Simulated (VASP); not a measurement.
# CdTe (P3_121) in VASP: single point with PBE

Aim: the single point of CdTe with PBE.

Everything below comes from runs of VASP 6.6.1. Logs are shortened: lines on timing, memory, paths and dates and some standing lists are left out, and cuts for length are marked.

**1. The cell of the first run**

The structure is trigonal, space group P3_121 (No. 152). The conventional cell has a = 4.503 Å, b = 4.503 Å, c = 10.362 Å, α = 90.00°, β = 90.00°, γ = 120.00°. Cd (site symmetry 2) has 4 Te at 2.81 to 2.92 Å within 3.7 Å. Te (site symmetry 2) has 4 Cd at 2.81 to 2.92 Å within 3.7 Å.

**2. Single point, PBE (30.33 Å³/atom)**

The input, INCAR:

```
ALGO = Normal
EDIFF = 1E-6
ENCUT = 520
GGA = PE
ISIF = 2
ISMEAR = 0
LASPH = T
LCHARG = F
LREAL = F
LWAVE = F
NBANDS = 36
NELM = 60
PREC = Accurate
SIGMA = 0.1
```

The input, KPOINTS:

```
k-points
0
Gamma
  12 12 4
```

The input, POSCAR:

```
CdTe
1.0
    4.5030603461      0.0000000000      0.0000000000
   -2.2515301731      3.8997646545      0.0000000000
    0.0000000000      0.0000000000     10.3615461715
Cd Te
3 3
Direct
    0.0000000000      0.4370455375      0.6666666667
    0.5629544625      0.5629544625      0.0000000000
    0.4370455375      0.0000000000      0.3333333333
    0.0000000000      0.4668652393      0.1666666667
    0.5331347607      0.5331347607      0.5000000000
    0.4668652393      0.0000000000      0.8333333333
```

Potentials or basis: VASP PAW PBE potentials, release 64 (Cd, Te).

Command:

```sh
> cat potpaw_PBE.64/Cd/POTCAR potpaw_PBE.64/Te/POTCAR > POTCAR
> mpirun -np 1 vasp_std > vasp.out
```

OUTCAR:

```text
EDIFF = 1E-6
   ENCUT = 520
   GGA = PE
   ISIF = 2
   ISMEAR = 0
   LASPH = T
   LREAL = F
   NELM = 60
   PREC = Accurate

 ion  position               nearest neighbor table
   1  0.000  0.437  0.667-   6 2.81   5 2.81   6 2.92   5 2.92
   2  0.563  0.563  0.000-   4 2.81   6 2.81   4 2.92   6 2.92
   3  0.437  0.000  0.333-   4 2.81   5 2.81   4 2.92   5 2.92
   4  0.000  0.467  0.167-   3 2.81   2 2.81   3 2.92   2 2.92
   5  0.533  0.533  0.500-   1 2.81   3 2.81   1 2.92   3 2.92
   6  0.467  0.000  0.833-   1 2.81   2 2.81   1 2.92   2 2.92

  LATTYP: Found a hexagonal cell.
 ALAT       =     4.5030603461
 C/A-ratio  =     2.3010009583

  Lattice vectors:

 A1 = (   4.5030603461,   0.0000000000,   0.0000000000)
 A2 = (  -2.2515301731,   3.8997646545,   0.0000000000)
 A3 = (   0.0000000000,   0.0000000000,  10.3615461715)

Analysis of symmetry for initial positions (statically):
=====================================================================
 Subroutine PRICEL returns:
 Original cell was already a primitive cell.

 Routine SETGRP: Setting up the symmetry group for a
 hexagonal supercell.

 Subroutine GETGRP returns: Found  6 space group operations
 (whereof  2 operations were pure point group operations)
 out of a pool of 24 trial point group operations.

The static configuration has the point symmetry C_2 .
 The point group associated with its full space group is D_3 .

Analysis of symmetry for dynamics (positions and initial velocities):
=====================================================================
 Subroutine PRICEL returns:
 Original cell was already a primitive cell.

 Routine SETGRP: Setting up the symmetry group for a
 hexagonal supercell.

 Subroutine GETGRP returns: Found  6 space group operations
 (whereof  2 operations were pure point group operations)
 out of a pool of 24 trial point group operations.

The dynamic configuration has the point symmetry C_2 .
 The point group associated with its full space group is D_3 .

 Subroutine INISYM returns: Found  6 space group operations
 (whereof  2 operations are pure point group operations),
 and found     1 'primitive' translations

----------------------------------------------------------------------------------------

                                     Primitive cell

  volume of cell :     181.9578

  direct lattice vectors                    reciprocal lattice vectors
     4.503060346  0.000000000  0.000000000     0.222071197  0.128212865  0.000000000
    -2.251530173  3.899764655  0.000000000     0.000000000  0.256425730  0.000000000
     0.000000000  0.000000000 10.361546172     0.000000000  0.000000000  0.096510693

  length of vectors
     4.503060346  4.503060346 10.361546172     0.256425730  0.256425730  0.096510693

  position of ions in fractional coordinates (direct lattice)
     1.000000000  0.437045537  0.666666667
     0.562954463  0.562954463  0.000000000
     0.437045537  0.000000000  0.333333333
     1.000000000  0.466865239  0.166666667
     0.533134761  0.533134761  0.500000000
     0.466865239  0.000000000  0.833333333

  ion indices of the primitive-cell ions
   primitive index   ion index
                 1           1
                 2           2
                 3           3
                 4           4
                 5           5
                 6           6

----------------------------------------------------------------------------------------

 KPOINTS: k-points

Automatic generation of k-mesh.
 Grid dimensions read from file:
 generate k-points for:   12   12    4

 Generating k-lattice:

  Cartesian coordinates                     Fractional coordinates (reciprocal lattice)
     0.018505933  0.010684405  0.000000000     0.083333333 -0.000000000  0.000000000
     0.000000000  0.021368811  0.000000000     0.000000000  0.083333333  0.000000000
     0.000000000  0.000000000  0.024127673     0.000000000  0.000000000  0.250000000

  Length of vectors
     0.021368811  0.021368811  0.024127673

  Shift w.r.t. Gamma in fractional coordinates (k-lattice)
     0.000000000  0.000000000  0.000000000

 Subroutine IBZKPT returns following result:
 ===========================================

 Found     69 irreducible k-points:

 Following reciprocal coordinates:
            Coordinates               Weight
  0.000000  0.000000  0.000000      1.000000
  0.083333  0.000000  0.000000      6.000000
  0.166667  0.000000  0.000000      6.000000
  0.250000  0.000000  0.000000      6.000000
  0.333333  0.000000  0.000000      6.000000
  0.416667  0.000000  0.000000      6.000000
[... 16 lines left out ...]
  0.166667  0.000000  0.250000      6.000000
  0.000000  0.166667  0.250000      6.000000
 [... further k-points ...]
   k-points           NKPTS =     69   k-points in BZ     NKDIM =     69   number of bands    NBANDS=     36
   number of dos      NEDOS =    301   number of ions     NIONS =      6
   total plane-waves  NPLWV = 103680
   dimension x,y,z NGX =    36 NGY =   36 NGZ =   80
   dimension x,y,z NGXF=    72 NGYF=   72 NGZF=  160
   ions per type =               3   3
   NGX,Y,Z   is equivalent  to a cutoff of  13.29, 13.29, 12.84 a.u.
   NGXF,Y,Z  is equivalent  to a cutoff of  26.58, 26.58, 25.67 a.u.
 SYSTEM =  unknown system
   PREC   = accura    normal or accurate (medium, high low for compatibility)
   ISTART =      0    job   : 0-new  1-cont  2-samecut
   ICHARG =      2    charge: 1-file 2-atom 10-const
   ISPIN  =      1    spin polarized calculation?
   LNONCOLLINEAR =      F non collinear calculations
   LSORBIT =      F    spin-orbit coupling
   LASPH  =      T    aspherical Exc in radial PAW
   ENCUT  =  520.0 eV  38.22 Ry    6.18 a.u.   8.37  8.37 19.27*2*pi/ulx,y,z
   NELM   =     60;   NELMIN=  2; NELMDL= -5     # of ELM steps
   EDIFF  = 0.1E-05   stopping-criterion for ELM
   LREAL  =      F    real-space projection
   EDIFFG = 0.1E-04   stopping-criterion for IOM
   NSW    =      0    number of steps for IOM
   IBRION =     -1    ionic relax: 0-MD 1-quasi-New 2-CG
   NFREE  =      0    steps in history (QN), initial steepest desc. (CG)
   ISIF   =      2    stress and relaxation
   ISYM   =      2    0-nonsym 1-usesym 2-fastsym
   POTIM  = 0.5000    time-step for ionic-motion
   TEBEG  =    0.0;   TEEND  =   0.0 temperature during run
   PSTRESS=    0.0 pullay stress
   NELECT =      54.0000    total number of electrons
   NUPDOWN=      -1.0000    fix difference up-down
   EMIN   =  10.00;   EMAX   =-10.00  energy-range for DOS
   EFERMI =   0.00;   METHOD = LEGACY
   ISMEAR =     0;   SIGMA  =   0.10  broadening in eV -4-tet -1-fermi 0-gaus
   EFERMI_NEDOS =   21; number of points for ismear=-14 and -15
   IALGO  =     38    algorithm
   IMIX   =      4    mixing-type and parameters
     AMIX     =   0.40;   BMIX     =  1.00
     AMIX_MAG =   1.60;   BMIX_MAG =  1.00
  volume/ion in A,a.u.               =      30.33       204.65
  Fermi-wavevector in a.u.,A,eV,Ry     =   1.091983  2.063548 16.223950  1.192427
  Thomas-Fermi vector in A             =   2.228239
   LORBIT       =      0    0 simple, 1 ext, 2 COOP (PROOUT), +10 PAW based schemes
   GGA     = PE    functional components
   LHFCALC =     F    Hartree Fock is set to
   AEXX    =    0.0000 exact exchange contribution
   IVDW    =     0    specifies the selected vdW correction
   LEPSILON=     F    determine dielectric tensor
   LRPA    =     F    only Hartree local field effects (RPA)
 non-spin polarized calculation
 Gauss-broadening in eV      SIGMA  =   0.10
  energy-cutoff  :      520.00
  volume of cell :      181.96
 maximum number of plane-waves:      4941
 NGX is ok and might be reduce to    36
   NGX = 17   NGY = 17   NGZ = 39

 number of electron      54.0000005 magnetization

 Free energy of the ion-electron system (eV)
  ---------------------------------------------------
  ext. energy  EPLUGINS =         0.00000000
  ---------------------------------------------------
  free energy    TOTEN  =       -13.70142286 eV

  energy without entropy =      -13.70140555  energy(sigma->0) =      -13.70141421

 E-fermi :   3.6210     XC(G=0):  -9.3185

 val. band max:        3.4602050348   @ k =   0.0000   0.0000   0.5000
 cond. band min:       3.7780600314   @ k =   0.0000   0.0000   0.0000
 fundamental gap:      0.3178549966
 Fermi energy:         3.6209865924

 k-point     1 :       0.0000    0.0000    0.0000
  band No.  band energies     occupation
      1      -8.1612      2.00000
      2      -7.4699      2.00000
      3      -7.4699      2.00000
      4      -5.1177      2.00000
      5      -5.1177      2.00000
      6      -4.9902      2.00000
[... 28 lines left out ...]
     35       8.7118      0.00000
     36       9.4320      0.00000

 k-point     2 :       0.0833    0.0000    0.0000
  band No.  band energies     occupation
      1      -8.1260      2.00000
      2      -7.4623      2.00000
      3      -7.4574      2.00000
      4      -5.1118      2.00000
      5      -5.1105      2.00000
      6      -4.9884      2.00000
[... 28 lines left out ...]
     35       9.0197      0.00000
     36       9.5062      0.00000

 k-point     3 :       0.1667    0.0000    0.0000
  band No.  band energies     occupation
      1      -8.0255      2.00000
      2      -7.4433      2.00000
      3      -7.4234      2.00000
      4      -5.0969      2.00000
      5      -5.0905      2.00000
      6      -4.9901      2.00000
[... 28 lines left out ...]
     35       8.8392      0.00000
     36       9.3117      0.00000
[... 742 lines left out ...]
 k-point    23 :       0.1667    0.0000    0.2500
  band No.  band energies     occupation
      1      -7.9765      2.00000
      2      -7.6520      2.00000
      3      -7.2596      2.00000
      4      -5.1392      2.00000
      5      -5.0413      2.00000
      6      -4.9852      2.00000
[... 28 lines left out ...]
     35       9.1558      0.00000
     36       9.4039      0.00000

 k-point    24 :       0.0000    0.1667    0.2500
  band No.  band energies     occupation
      1      -7.9798      2.00000
      2      -7.6430      2.00000
      3      -7.2663      2.00000
      4      -5.1430      2.00000
      5      -5.0343      2.00000
      6      -4.9906      2.00000
[... 28 lines left out ...]
     35       8.7826      0.00000
     36       9.0517      0.00000

 [... further k-points ...]

------------------------ aborting loop because EDIFF is reached ----------------------------------------

  FORCE on cell =-STRESS in cart. coord.  units (eV):
  Direction    XX          YY          ZZ          XY          YZ          ZX
  --------------------------------------------------------------------------------------
  -------------------------------------------------------------------------------------
  Total        2.6459850      2.6459850      2.6861243     -0.0000000      0.0000000      0.0000000
  in kB       23.2984611     23.2984611     23.6518959     -0.0000000      0.0000000      0.0000000
  external PRESSURE =      23.4162727 kB  Pullay stress =       0.0000000 kB

 VOLUME and BASIS-vectors are now :
 -----------------------------------------------------------------------------
  energy-cutoff  :      520.00
  volume of cell :      181.96
      direct lattice vectors                 reciprocal lattice vectors
     4.503060346  0.000000000  0.000000000     0.222071197  0.128212865  0.000000000
    -2.251530173  3.899764655  0.000000000     0.000000000  0.256425730  0.000000000
     0.000000000  0.000000000 10.361546172     0.000000000  0.000000000  0.096510693

 POSITION                                       TOTAL-FORCE (eV/Angst)
 -----------------------------------------------------------------------------------
     -0.98402      1.70437      6.90770        -0.000075      0.000130      0.000000
      1.26751      2.19539      0.00000        -0.000075     -0.000130      0.000000
      1.96804      0.00000      3.45385         0.000150     -0.000000     -0.000000
     -1.05116      1.82066      1.72692         0.002611     -0.004522      0.000000
      1.20037      2.07910      5.18077         0.002611      0.004522      0.000000
      2.10232      0.00000      8.63462        -0.005222      0.000000      0.000000
 -----------------------------------------------------------------------------------
    total drift:                                0.000001      0.000002      0.000000

  FREE ENERGIE OF THE ION-ELECTRON SYSTEM (eV)
  ---------------------------------------------------
  free  energy   TOTEN  =       -13.7014228603 eV

  energy  without entropy=      -13.7014055502  energy(sigma->0) =      -13.70141421
```

Run time: 8.7 min. Hardware: 1 thread of Intel Xeon 8259CL, shared host; peak memory 0.55 GiB.

What came out:

```
Free energy            : -13.7014 eV
Pressure               : 2.3 GPa
Largest force          : 0.005 eV/Å
Band gap on the k mesh : 0.32 eV (least direct gap 0.44 eV)
```

Forces on the atoms (eV/Å):
```
Cd   0.000  0.000  0.000
Cd   0.000  0.000  0.000
Cd   0.000  0.000  0.000
Te   0.003 -0.005  0.000
Te   0.003  0.005  0.000
Te  -0.005  0.000  0.000
```

Caveat: spin-orbit coupling is left out, which moves the levels of the heavy elements.
